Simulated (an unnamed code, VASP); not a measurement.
One calculation of Ge, two programs

The input INCAR:

```
ALGO     = Normal         # electronic algorithm
DIPOL    = 0.5 0.5 0.500
EDIFF    = 1E-6           # SCF threshold, eV
ENCUT    = 520            # plane-wave cutoff, eV
GGA      = CA             # functional
IDIPOL   = 3            
ISIF     = 2              # what is computed and relaxed
ISMEAR   = 0              # smearing method
LASPH    = True           # aspherical terms in the spheres
LCHARG   = True           # write CHGCAR
LDIPOL   = True         
LELF     = True           # ELF
LREAL    = False          # projectors in reciprocal space
LVACPOTAV= True         
LVHAR    = True         
LWAVE    = False          # write WAVECAR
NBANDS   = 21             # bands
NELM     = 100            # most SCF steps
PREC     = Accurate       # precision mode
SIGMA    = 0.1            # smearing width, eV
```

File KPOINTS:

```
k-points
0
Gamma
  12 12 1
```

POSCAR

```
Ge
1.0
    3.7040000000      0.0000000000      0.0000000000
   -1.8520000000      3.2077580956      0.0000000000
    0.0000000000      0.0000000000     28.0000000000
Ge
2
Direct
    0.3333333333      0.6666666667      0.5051071429
    0.6666666667      0.3333333333      0.4948928571
```

Input for the unnamed code:

```yaml
crystal:
  lattice:
    - [3.704, 0.0, 0.0]
    - [-1.852, 3.2077580956, 0.0]
    - [0.0, 0.0, 28.0]
  atoms:
    - { symbol: Ge, position: [0.3333333333, 0.6666666667, 0.5051071429] }
    - { symbol: Ge, position: [0.6666666667, 0.3333333333, 0.4948928571] }
  periodic: [true, true, false]
basis:
  ecutwfc: 420
kpoints:
  mp_grid: { grid: [12, 12, 1] }
hamiltonian:
  xc: lda
  pseudopotentials: { kind: paw, paw: { folder: soft_1 } }
scf:
  occupations: { method: gaussian, width: 0.1 }
output:
  forces: true
  stress: true
  eigenvalues: true
```

Alike in both runs: task single point; functional LDA; k mesh 12 × 12 × 1; occupations gaussian, width 0.1 eV; no spin polarisation.

```csv
,VASP,unnamed code
version,VASP 6.6.1,unnamed code
potentials or method,"VASP PAW LDA potentials, release 64 (Ge_d), cutoff 520 eV","scalar-relativistic, plane waves, PAW"
valence electrons in the cell,28,28
```

VASP gave:

```
gap on the k mesh at the Fermi level (eV)  : none
rms of the force components (eV/Å)         : 0.535
work function, face that differs most (eV) : 4.51
```

Estimate the unnamed code's values.

gap on the k mesh at the Fermi level (eV): none; rms of the force components (eV/Å): 0.533; work function, face that differs most (eV): 4.50.

LDA's correlation is that of Perdew and Zunger in VASP and of Perdew and Wang (1992) in the unnamed code. Atom by atom the forces differ by 0.002 eV/Å (rms over components). A gap of «none» marks a metal or a gap that the smearing closes.

Run times:

|  | unnamed code | VASP |
| --- | --- | --- |
| wall time | 5.2 s | not given |
| run on | 1 thread | 1 core |
| processor | Arm Neoverse V2 | AMD EPYC 7R43 (Zen 3) |
| launch command | `dft run input.yaml --threads 1 --pin off --max-ram 3072MiB --backend cpu --events-out ev --progress --plain --runs-dir out` | `mpirun -np 1 vasp_std > vasp.out` |

Each time is that of a single run on a shared host, so it is rough. A run may also have computed things that aren't shown. The unnamed code was a development build.
